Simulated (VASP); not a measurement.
# Ta5AlB2 in VASP: further runs

Runs on Ta5AlB2. Level: PBE. Tasks: single point.

Everything below comes from runs of VASP 6.6.1. Logs are shortened: lines on timing, memory, paths and dates and some standing lists are left out, and cuts for length are marked.

## 1. The cell of the first run

The typed cell holds 8 atoms: a = 5.780 Å, b = 5.780 Å, c = 3.547 Å, α = 90.00°, β = 90.00°, γ = 90.00°.

The cell was generated, and may not be a known phase.

## 2. Single point, PBE

File INCAR:

```
SYSTEM = Ta5AlB2
PREC     = Accurate       ! precision mode
ENCUT    = 500            ! plane-wave cutoff, eV
EDIFF    = 1E-6           ! SCF threshold, eV
ISMEAR   = 0              ! smearing method
SIGMA    = 0.2            ! smearing width, eV
LREAL    = .False.        ! projectors in reciprocal space
LASPH    = .True.         ! aspherical terms in the spheres
NELM     = 120            ! most SCF steps
ALGO     = Normal         ! electronic algorithm
ISIF     = 2              ! what is computed and relaxed
LWAVE    = .False.        ! write WAVECAR
LCHARG   = .False.        ! write CHGCAR
GGA      = PE             ! functional
NBANDS   = 42             ! bands
GGA_COMPAT= .False.
```

File KPOINTS:

```
regular mesh
0
Gamma
  3 3 4
  0 0 0
```

File POSCAR:

```
Ta5AlB2
1.0
    5.7803216004      0.0000000000      0.0000000000
    0.0000000000      5.7803216004      0.0000000000
    0.0000000000      0.0000000000      3.5467955700
Ta Al B
5 1 2
Direct
    0.2544039601      0.2544039601      0.7944468259
    0.7455960399      0.7455960399      0.7944468259
    0.7455960399      0.2544039601      0.7944468259
    0.2544039601      0.7455960399      0.7944468259
    0.0000000000      0.0000000000      0.2934842275
    0.5000000000      0.5000000000      0.2943554123
    0.5000000000      0.0000000000      0.2948067783
    0.0000000000      0.5000000000      0.2948067783
```

Potentials or basis: VASP PAW PBE potentials, release 64 (Ta_pv, Al, B).

The run is started by

```bash
> cat potpaw_PBE.64/Ta_pv/POTCAR potpaw_PBE.64/Al/POTCAR potpaw_PBE.64/B/POTCAR > POTCAR
> mpirun -np 1 vasp_std > vasp.out
```

OUTCAR:

```text
SYSTEM = Ta5AlB2
   PREC = Accurate
   ENCUT = 500
   EDIFF = 1E-6
   ISMEAR = 0
   LREAL = .False.
   LASPH = .True.
   NELM = 120
   ISIF = 2
   GGA = PE

 ion  position               nearest neighbor table
   1  0.254  0.254  0.794-   6 2.68   6 2.68   8 2.71   7 2.71   7 2.71   8 2.71   5 2.73   5 2.74
                             3 2.84   4 2.84   4 2.94   3 2.94
   2  0.746  0.746  0.794-   6 2.68   6 2.68   8 2.71   7 2.71   7 2.71   8 2.71   5 2.73   5 2.74
                             3 2.84   4 2.84   4 2.94   3 2.94
   3  0.746  0.254  0.794-   6 2.68   6 2.68   8 2.71   7 2.71   7 2.71   8 2.71   5 2.73   5 2.74
                             1 2.84   2 2.84   1 2.94   2 2.94
   4  0.254  0.746  0.794-   6 2.68   6 2.68   8 2.71   7 2.71   7 2.71   8 2.71   5 2.73   5 2.74
                             1 2.84   2 2.84   1 2.94   2 2.94
   5  0.000  0.000  0.293-   1 2.73   2 2.73   3 2.73   4 2.73   1 2.74   2 2.74   3 2.74   4 2.74

   6  0.500  0.500  0.294-   1 2.68   2 2.68   3 2.68   4 2.68   1 2.68   2 2.68   3 2.68   4 2.68

   7  0.500  0.000  0.295-   1 2.71   2 2.71   3 2.71   4 2.71   1 2.71   2 2.71   3 2.71   4 2.71

   8  0.000  0.500  0.295-   1 2.71   2 2.71   3 2.71   4 2.71   1 2.71   2 2.71   3 2.71   4 2.71

  LATTYP: Found a simple tetragonal cell.
 ALAT       =     5.7803216004
 C/A-ratio  =     0.6135983108

  Lattice vectors:

 A1 = (   5.7803216004,   0.0000000000,   0.0000000000)
 A2 = (   0.0000000000,   5.7803216004,   0.0000000000)
 A3 = (   0.0000000000,   0.0000000000,   3.5467955700)

Analysis of symmetry for initial positions (statically):
=====================================================================
 Subroutine PRICEL returns:
 Original cell was already a primitive cell.

 Routine SETGRP: Setting up the symmetry group for a
 simple tetragonal supercell.

 Subroutine GETGRP returns: Found  8 space group operations
 (whereof  8 operations were pure point group operations)
 out of a pool of 16 trial point group operations.

The static configuration has the point symmetry C_4v.

Analysis of symmetry for dynamics (positions and initial velocities):
=====================================================================
 Subroutine PRICEL returns:
 Original cell was already a primitive cell.

 Routine SETGRP: Setting up the symmetry group for a
 simple tetragonal supercell.

 Subroutine GETGRP returns: Found  8 space group operations
 (whereof  8 operations were pure point group operations)
 out of a pool of 16 trial point group operations.

The dynamic configuration has the point symmetry C_4v.

 Subroutine INISYM returns: Found  8 space group operations
 (whereof  8 operations are pure point group operations),
[... 102 lines left out ...]
   PSTRESS=    0.0 pullay stress
   NELECT =      64.0000    total number of electrons
   NUPDOWN=      -1.0000    fix difference up-down
   EMIN   =  10.00;   EMAX   =-10.00  energy-range for DOS
   EFERMI =   0.00;   METHOD = LEGACY
   ISMEAR =     0;   SIGMA  =   0.20  broadening in eV -4-tet -1-fermi 0-gaus
   EFERMI_NEDOS =   21; number of points for ismear=-14 and -15
   IALGO  =     38    algorithm
   IMIX   =      4    mixing-type and parameters
     AMIX     =   0.40;   BMIX     =  1.00
     AMIX_MAG =   1.60;   BMIX_MAG =  1.00
  volume/ion in A,a.u.               =      14.81        99.96
  Fermi-wavevector in a.u.,A,eV,Ry     =   1.333178  2.519341 24.182496  1.777363
  Thomas-Fermi vector in A             =   2.462056
   LORBIT       =      0    0 simple, 1 ext, 2 COOP (PROOUT), +10 PAW based schemes
   GGA     = PE    functional components
   LHFCALC =     F    Hartree Fock is set to
   AEXX    =    0.0000 exact exchange contribution
   IVDW    =     0    specifies the selected vdW correction
   LEPSILON=     F    determine dielectric tensor
   LRPA    =     F    only Hartree local field effects (RPA)
 non-spin polarized calculation
 Gauss-broadening in eV      SIGMA  =   0.20
  energy-cutoff  :      500.00
  volume of cell :      118.51
 maximum number of plane-waves:      3025
 NGX is ok and might be reduce to    42
   NGX = 21   NGY = 21   NGZ = 13

 number of electron      64.0000003 magnetization

 Free energy of the ion-electron system (eV)
  ---------------------------------------------------
  ext. energy  EPLUGINS =         0.00000000
  ---------------------------------------------------
  free energy    TOTEN  =       -74.32205725 eV

  energy without entropy =      -74.23165324  energy(sigma->0) =      -74.27685524

 E-fermi :   6.6144     XC(G=0): -12.3305

 val. band max:        6.5807883672   @ k =   0.3333   0.0000   0.0000
 cond. band min:       6.6362290818   @ k =   0.3333   0.0000   0.5000
 fundamental gap:      0.0554407146
 Fermi energy:         6.6143684773

 k-point     1 :       0.0000    0.0000    0.0000
  band No.  band energies     occupation
      1     -28.1812      2.00000
      2     -28.1812      2.00000
      3     -28.1296      2.00000
      4     -28.1032      2.00000
      5     -28.0100      2.00000
      6     -27.6844      2.00000
[... 394 lines left out ...]
     41       9.4851      0.00000
     42       9.6382      0.00000

------------------------ aborting loop because EDIFF is reached ----------------------------------------

  FORCE on cell =-STRESS in cart. coord.  units (eV):
  Direction    XX          YY          ZZ          XY          YZ          ZX
  --------------------------------------------------------------------------------------
  -------------------------------------------------------------------------------------
  Total        0.4401970      0.4401970      0.1833956      0.0000000      0.0000000      0.0000000
  in kB        5.9513778      5.9513778      2.4794723      0.0000000      0.0000000      0.0000000
  external PRESSURE =       4.7940760 kB  Pullay stress =       0.0000000 kB

 VOLUME and BASIS-vectors are now :
 -----------------------------------------------------------------------------
  energy-cutoff  :      500.00
  volume of cell :      118.51
      direct lattice vectors                 reciprocal lattice vectors
     5.780321600  0.000000000  0.000000000     0.173000755  0.000000000  0.000000000
     0.000000000  5.780321600  0.000000000     0.000000000  0.173000755  0.000000000
     0.000000000  0.000000000  3.546795570     0.000000000  0.000000000  0.281944640

 POSITION                                       TOTAL-FORCE (eV/Angst)
 -----------------------------------------------------------------------------------
      1.47054      1.47054      2.81774        -0.034112     -0.034112     -0.017056
      4.30978      4.30978      2.81774         0.034112      0.034112     -0.017056
      4.30978      1.47054      2.81774         0.034112     -0.034112     -0.017056
      1.47054      4.30978      2.81774        -0.034112      0.034112     -0.017056
      0.00000      0.00000      1.04093         0.000000      0.000000      0.074132
      2.89016      2.89016      1.04402         0.000000      0.000000      0.009316
      2.89016      0.00000      1.04562         0.000000      0.000000     -0.007612
      0.00000      2.89016      1.04562         0.000000      0.000000     -0.007612
 -----------------------------------------------------------------------------------
    total drift:                                0.000000      0.000000      0.000025

  FREE ENERGIE OF THE ION-ELECTRON SYSTEM (eV)
  ---------------------------------------------------
  free  energy   TOTEN  =       -74.3220572513 eV

  energy  without entropy=      -74.2316532371  energy(sigma->0) =      -74.27685524
```

It took 73 s on 1 thread of Intel Xeon 8481C, shared host; peak memory 0.22 GiB.

What came out:

| Item | Value |
| --- | --- |
| Free energy | -74.3221 eV |
| Pressure | 0.5 GPa |
| Largest force | 0.074 eV/Å |
| Band gap on the k mesh | zero (bands 32 and 33 overlap by 0.30 eV) |

Forces on the atoms (eV/Å):
```
Ta  -0.034 -0.034 -0.017
Ta   0.034  0.034 -0.017
Ta   0.034 -0.034 -0.017
Ta  -0.034  0.034 -0.017
Ta   0.000  0.000  0.074
Al   0.000  0.000  0.009
B    0.000  0.000 -0.008
B    0.000  0.000 -0.008
```

Levels at points of the mesh, in eV from the Fermi level:
```csv
k point,band 29,band 30,band 31,band 32,band 33,band 34,band 35,band 36
"(0.00, 0.00, 0.00)",-1.74,-1.74,-1.06,-1.06,0.64,0.89,0.89,1.84
"(0.00, 0.00, 0.50)",-1.08,0.13,0.13,0.22,0.79,1.05,1.05,1.86
```

Caveat: the k points lie up to 0.44 Å⁻¹ apart; spin-orbit coupling is left out, which moves the levels of the heavy elements.

## 3. Single point, PBE

This run uses another cell than the first one, of 18.97 Å³/atom.

File INCAR:

```
SYSTEM = Ta5AlB2
PREC = Accurate
ENCUT = 500
EDIFF = 1E-6
ISMEAR = 0
SIGMA = 0.2
LREAL = .FALSE.
LASPH = .TRUE.
NELM = 120
ALGO = Normal
ISIF = 2
LWAVE = .FALSE.
LCHARG = .FALSE.
GGA = PE
NBANDS = 42
GGA_COMPAT = .FALSE.
```

File KPOINTS:

```
regular mesh
0
G
  3 3 4
  0 0 0
```

File POSCAR:

```
Ta5AlB2
1.0
    5.9518221096      0.0000000000      0.0000000000
    0.0000000000      5.9518221096      0.0000000000
    0.0000000000      0.0000000000      4.2847661996
Ta Al B
5 1 2
Direct
    0.0000000000      0.0000000000      0.5000000000
    0.7213893360      0.7213893360      0.0000000000
    0.2786106640      0.7213893360      0.0000000000
    0.2786106640      0.2786106640      0.0000000000
    0.7213893360      0.2786106640      0.0000000000
    0.0000000000      0.0000000000      0.0000000000
    0.0000000000      0.5000000000      0.5000000000
    0.5000000000      0.0000000000      0.5000000000
```

Potentials or basis: VASP PAW PBE potentials, release 64 (Ta_pv, Al, B).

The run is started by

```bash
> cat potpaw_PBE.64/Ta_pv/POTCAR potpaw_PBE.64/Al/POTCAR potpaw_PBE.64/B/POTCAR > POTCAR
> mpirun -np 1 vasp_std > vasp.out
```

It used 82 s of CPU time on 1 thread of Intel Xeon 8481C, on a shared host.

It converged, with:

```
Free energy            : -61.1059 eV
Pressure               : 0.4 GPa
Largest force          : 0.016 eV/Å
Band gap on the k mesh : zero (bands 32 and 33 overlap by 0.29 eV)
```

Forces in eV/Å, atoms in the order of the input:
```
Ta   0.000  0.000  0.000
Ta  -0.011 -0.011  0.000
Ta   0.011 -0.011  0.000
Ta   0.011  0.011  0.000
Ta  -0.011  0.011  0.000
Al   0.000  0.000  0.000
B    0.000  0.000  0.000
B    0.000  0.000  0.000
```

Stress tensor (GPa, compression positive):
```
0.33 0.00 0.00
0.00 0.33 0.00
0.00 0.00 0.43
```

Levels at points of the mesh, in eV from the Fermi level:
```tsv
k point	band 28	band 29	band 30	band 31	band 32	band 33	band 34	band 35	band 36	band 37
(0.00, 0.00, 0.00)	-1.49	-1.49	-0.97	0.21	0.21	0.25	1.37	1.38	1.38	1.38
(0.00, 0.00, 0.50)	-0.62	-0.43	-0.12	-0.08	-0.08	-0.07	0.59	1.43	1.43	1.85
```

Caveat: the k points lie up to 0.37 Å⁻¹ apart; spin-orbit coupling is left out, which moves the levels of the heavy elements.

## 4. Single point, PBE

This run uses another cell than the first one, of 14.91 Å³/atom.

File INCAR:

```
PREC = Accurate ; ENCUT = 500
EDIFF = 1E-6 ; ISMEAR = 0
SIGMA = 0.2 ; LREAL = F
LASPH = T ; NELM = 120
ALGO = Normal ; ISIF = 2
LWAVE = F ; LCHARG = F
GGA = PE ; NBANDS = 42
GGA_COMPAT = F
```

File KPOINTS:

```
Automatic mesh
0
Gamma
  4 4 2
```

File POSCAR:

```
Ta5AlB2
1.0
    3.7991492791      0.0000000000      0.0000000000
    0.0000000000      3.7991492791      0.0000000000
    0.0000000000      0.0000000000      8.2627108689
Ta Al B
5 1 2
Direct
    0.0000000000      0.5000000000      0.2370836438
    0.5000000000      0.0000000000      0.2370836438
    0.0000000000      0.5000000000      0.7629163562
    0.5000000000      0.0000000000      0.7629163562
    0.5000000000      0.5000000000      0.5000000000
    0.5000000000      0.5000000000      0.0000000000
    0.0000000000      0.0000000000      0.5000000000
    0.0000000000      0.0000000000      0.0000000000
```

The run is started by

```bash
> cat potpaw_PBE.64/Ta_pv/POTCAR potpaw_PBE.64/Al/POTCAR potpaw_PBE.64/B/POTCAR > POTCAR
> mpirun -np 1 vasp_std > vasp.out
```

It took 59 s on 1 thread of Intel Xeon 8481C, shared host; peak memory 0.22 GiB.

It converged, with:

```
Free energy            : -73.9819 eV
Pressure               : 0.5 GPa
Largest force          : 0.025 eV/Å
Band gap on the k mesh : zero (bands 32 and 33 overlap by 0.39 eV)
```

Forces on the atoms (eV/Å):
```
Ta   0.000  0.000 -0.025
Ta   0.000  0.000 -0.025
Ta   0.000  0.000  0.025
Ta   0.000  0.000  0.025
Ta   0.000  0.000  0.000
Al   0.000  0.000  0.000
B    0.000  0.000  0.000
B    0.000  0.000  0.000
```

Stress tensor (GPa, compression positive):
```
0.71 0.00 0.00
0.00 0.71 0.00
0.00 0.00 0.17
```

Levels at points of the mesh, in eV from the Fermi level:
```csv
k point,band 28,band 29,band 30,band 31,band 32,band 33,band 34,band 35,band 36,band 37
"(0.00, 0.00, 0.00)",-2.40,-1.09,-0.49,-0.25,-0.25,0.37,1.49,1.65,2.14,2.14
"(0.50, 0.00, 0.00)",-1.09,-1.04,-0.57,-0.56,0.27,0.37,0.42,0.96,1.07,1.37
"(0.50, 0.50, 0.00)",-1.90,-1.90,-1.60,-0.54,-0.54,0.50,1.69,1.94,1.94,2.15
"(0.00, 0.00, 0.50)",-2.06,-1.19,-0.73,-0.45,-0.45,0.14,1.40,1.51,1.51,1.67
"(0.50, 0.00, 0.50)",-1.64,-0.93,-0.64,-0.18,0.26,0.41,0.52,0.53,1.26,1.46
"(0.50, 0.50, 0.50)",-1.88,-1.88,-1.49,-0.50,-0.50,-0.12,1.74,2.01,2.01,2.15
```

Caveat: the k points lie up to 0.41 Å⁻¹ apart; spin-orbit coupling is left out, which moves the levels of the heavy elements.

## 5. Single point, PBE

This run uses another cell than the first one, of 14.91 Å³/atom.

File INCAR:

```
ALGO = Normal
EDIFF = 1E-6
ENCUT = 500
GGA = PE
GGA_COMPAT = F
ISIF = 2
ISMEAR = 0
LASPH = T
LCHARG = F
LREAL = F
LWAVE = F
NBANDS = 42
NELM = 120
PREC = Accurate
SIGMA = 0.1
```

File KPOINTS:

```
k-points
0
Gamma
  4 4 2
```

POSCAR is that of step 4.

The run is started by

```bash
> cat potpaw_PBE.64/Ta_pv/POTCAR potpaw_PBE.64/Al/POTCAR potpaw_PBE.64/B/POTCAR > POTCAR
> mpirun -np 1 vasp_std > vasp.out
```

It took 62 s on 1 thread of Intel Xeon 8481C, shared host; peak memory 0.22 GiB.

It converged, with:

| Item | Value |
| --- | --- |
| Free energy | -73.9592 eV |
| Pressure | 0.5 GPa |
| Largest force | 0.008 eV/Å |
| Band gap on the k mesh | zero (bands 32 and 33 overlap by 0.38 eV) |

Forces on the atoms (eV/Å):
```
Ta   0.000  0.000 -0.008
Ta   0.000  0.000 -0.008
Ta   0.000  0.000  0.008
Ta   0.000  0.000  0.008
Ta   0.000  0.000  0.000
Al   0.000  0.000  0.000
B    0.000  0.000  0.000
B    0.000  0.000  0.000
```

Stress tensor (GPa, compression positive):
```
0.63 0.00 0.00
0.00 0.63 0.00
0.00 0.00 0.24
```

Levels at points of the mesh, in eV from the Fermi level:
```csv
k point,band 30,band 31,band 32,band 33,band 34,band 35
"(0.00, 0.00, 0.00)",-0.47,-0.23,-0.23,0.39,1.51,1.67
"(0.50, 0.00, 0.00)",-0.55,-0.54,0.28,0.39,0.43,0.98
"(0.50, 0.50, 0.00)",-1.58,-0.52,-0.52,0.52,1.71,1.96
"(0.00, 0.00, 0.50)",-0.71,-0.43,-0.43,0.16,1.42,1.53
"(0.50, 0.00, 0.50)",-0.62,-0.16,0.28,0.42,0.54,0.55
"(0.50, 0.50, 0.50)",-1.47,-0.48,-0.48,-0.10,1.76,2.02
```

Caveat: the k points lie up to 0.41 Å⁻¹ apart; spin-orbit coupling is left out, which moves the levels of the heavy elements.

[end of part 1 of 2]

The gap in the log of VASP goes by the Fermi energy; the results here count the filled bands.